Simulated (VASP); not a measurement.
Here is a VASP 6.6.1 calculation.

Contents of INCAR:

```
SYSTEM = ZnF2
ALGO = Normal ; EDIFF = 1E-6
ENCUT = 600 ; GGA = PS
GGA_COMPAT = .False. ; ISIF = 2
ISMEAR = 0 ; LASPH = .True.
LCHARG = .False. ; LREAL = .False.
LWAVE = .False. ; NBANDS = 20
NELM = 120 ; PREC = Accurate
SIGMA = 0.01
```

File KPOINTS:

```
k-points
0
Gamma
  4 4 4
  0 0 0
```

POSCAR

```
ZnF2
1.0
    0.0000000000      2.4926535285      2.4926535285
    2.4926535285      0.0000000000      2.4926535285
    2.4926535285      2.4926535285      0.0000000000
Zn F
1 2
Direct
    0.0000000000      0.0000000000      0.0000000000
    0.2500000000      0.2500000000      0.2500000000
    0.7500000000      0.7500000000      0.7500000000
```

Potentials or basis: VASP PAW PBE potentials, release 64 (Zn, F).

The run is started by

```sh
$ cat potpaw_PBE.64/Zn/POTCAR potpaw_PBE.64/F/POTCAR > POTCAR
$ mpirun -np 1 vasp_std > vasp.out
```

(1) Predict the pressure.

(2) What does it give for the band gap on the k mesh?

## Answers

(1) 0.8 GPa.

(2) 3.36 eV, indirect (least direct gap 4.03 eV).

Caveat: the k points lie up to 0.55 Å⁻¹ apart; the PAW data sets were made with another functional, which shifts forces and pressure a little.

Cost: the PBEsol single point behind this (3 atoms in its input) took 15 s (wall time) on one MPI rank of Intel Xeon 8259CL. The host was shared, so the time is rough.
